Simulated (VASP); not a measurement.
A run of VASP 6.6.1:

INCAR

```
PREC = Accurate
ENCUT = 500
EDIFF = 1E-6
ISMEAR = 0
SIGMA = 0.1
LREAL = F
LASPH = T
NELM = 200
ALGO = Normal
ISIF = 2
LWAVE = F
LCHARG = F
ISPIN = 2
MAGMOM = 0 1 1 0 0 0 0 0 0
LORBIT = 11
LMAXMIX = 4
GGA = PE
NBANDS = 52
GGA_COMPAT = F
```

Contents of KPOINTS:

```
regular mesh
0
Gamma
  6 6 1
```

Contents of POSCAR:

```
NbMo2S6
1.0
    3.2370890379      0.0000000000      0.0000000000
   -1.6185445189      2.8034013411      0.0000000000
    0.0000000000      0.0000000000     27.9081029138
Nb Mo S
1 2 6
Direct
    0.6666666667      0.3333333333      0.0000000000
    0.3333333333      0.6666666667      0.7533172796
    0.3333333333      0.6666666667      0.2466827204
    0.3333333333      0.6666666667      0.0573427088
    0.6666666667      0.3333333333      0.8086953853
    0.6666666667      0.3333333333      0.3020782562
    0.3333333333      0.6666666667      0.9426572912
    0.6666666667      0.3333333333      0.6979217438
    0.6666666667      0.3333333333      0.1913046147
```

Potentials or basis: VASP PAW PBE potentials, release 64 (Nb_sv, Mo_sv, S).

The run is started by

```console
$ cat potpaw_PBE.64/Nb_sv/POTCAR potpaw_PBE.64/Mo_sv/POTCAR potpaw_PBE.64/S/POTCAR > POTCAR
$ mpirun -np 1 vasp_std > vasp.out
```

Hardware: 1 thread of Oxide Virtual Turin-like Processor, with other jobs on the host.

Question: How long does it take, and how much memory?

Answer: Run time: 11 min on 1 thread of Oxide Virtual Turin-like Processor (shared host), peak memory 0.47 GiB. Counts: scf iterations 38, k points 7.
